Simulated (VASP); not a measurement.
Set up this calculation in VASP 6.6.1, as the native input.

* Task: single point
* Functional: PBE
* Potentials or basis: VASP PAW PBE potentials, release 64 (Ti_sv, Ge_d, Mo_sv)
* Cutoff: 520 eV
* k mesh: 10 × 10 × 8
* Occupations: gaussian, width 0.1 eV
* Spin: no spin polarisation
* Dipole correction: no
* Further INCAR settings: ALGO = Normal; EDIFF = 1e-06; NBANDS = 50

The structure of TiGe4Mo lies in POSCAR:

```
TiGe4Mo
1.0
    2.4259734315     -4.2839632102      0.0000000000
    2.4259734315      4.2839632102      0.0000000000
    0.0000000000      0.0000000000      4.8238819609
Ti Ge Mo
1 4 1
Direct
    0.5000000000      0.5000000000      0.5000000000
    0.6599098897      0.3400901103      0.0000000000
    0.1627082809      0.8372917191      0.5000000000
    0.3400901103      0.6599098897      0.0000000000
    0.8372917191      0.1627082809      0.5000000000
    0.0000000000      0.0000000000      0.0000000000
```

The input as run:

INCAR

```
SYSTEM = TiGe4Mo
PREC     = Accurate       ! precision mode
ENCUT    = 520            ! plane-wave cutoff, eV
EDIFF    = 1E-6           ! SCF threshold, eV
ISMEAR   = 0              ! smearing method
SIGMA    = 0.1            ! smearing width, eV
LREAL    = .False.        ! projectors in reciprocal space
LASPH    = .True.         ! aspherical terms in the spheres
NELM     = 100            ! most SCF steps
ALGO     = Normal         ! electronic algorithm
ISIF     = 2              ! what is computed and relaxed
LWAVE    = .False.        ! write WAVECAR
LCHARG   = .False.        ! write CHGCAR
GGA      = PE             ! functional
NBANDS   = 50             ! bands
```

KPOINTS

```
Automatic mesh
0
Gamma
  10 10 8
  0 0 0
```

Potentials or basis: VASP PAW PBE potentials, release 64 (Ti_sv, Ge_d, Mo_sv).

The run is started by

```sh
$ cat potpaw_PBE.64/Ti_sv/POTCAR potpaw_PBE.64/Ge_d/POTCAR potpaw_PBE.64/Mo_sv/POTCAR > POTCAR
$ mpirun -np 1 vasp_std > vasp.out
```

Results of the run:

```yaml
Pressure: -6.6 GPa
Largest_force: 0.006 eV/Å
Band_gap_on_the_k_mesh: zero (bands 41 and 42 overlap by 1.38 eV)
```

Caveat: the cell stands under tension.

Wall time 17 min on 1 thread of AMD EPYC (Zen 4), on a shared host, peak memory 0.69 GiB.
